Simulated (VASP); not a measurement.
Set up this calculation in VASP 6.6.1, as the native input.

| Item | Value |
| --- | --- |
| Task | single point |
| Functional | PBEsol |
| Potentials or basis | VASP PAW PBE potentials, release 64 (Be) |
| Cutoff | 520 eV |
| k mesh | 24 × 24 × 14 |
| Occupations | fermi-dirac, width 0.1 eV |
| Spin | no spin polarisation |
| Dipole correction | no |
| Further INCAR settings | ALGO = Normal; EDIFF = 1e-06; NBANDS = 9 |

The structure of Be lies in POSCAR:

```
Be
1.0
    1.9668242815      0.0000000000      0.0000000000
   -0.9834121407      1.7033197925      0.0000000000
    0.0000000000      0.0000000000      3.1449118879
Be
2
Direct
    0.3333333333      0.6666666667      0.2500000000
    0.6666666667      0.3333333333      0.7500000000
```

One way to write it, as run:

INCAR

```
SYSTEM = Be
PREC = Accurate
ENCUT = 520
EDIFF = 1E-6
ISMEAR = -1
SIGMA = 0.1
LREAL = .False.
LASPH = .True.
NELM = 80
ALGO = Normal
ISIF = 2
LWAVE = .False.
LCHARG = .False.
GGA = PS
NBANDS = 9
```

KPOINTS

```
regular mesh
0
Gamma
  24 24 14
  0 0 0
```

Potentials or basis: VASP PAW PBE potentials, release 64 (Be).

Run with:

```sh
$ cat potpaw_PBE.64/Be/POTCAR > POTCAR
$ mpirun -np 1 vasp_std > vasp.out
```

It gave:

- Pressure: 95.7 GPa
- Band gap on the k mesh: zero (bands 2 and 3 overlap by 2.58 eV)

Caveat: the cell stands under pressure; the PAW data sets were made with another functional, which shifts forces and pressure a little.

Run time: 40 s on 1 thread of Oxide Virtual Turin-like Processor, with other jobs on the host, peak memory 0.11 GiB.
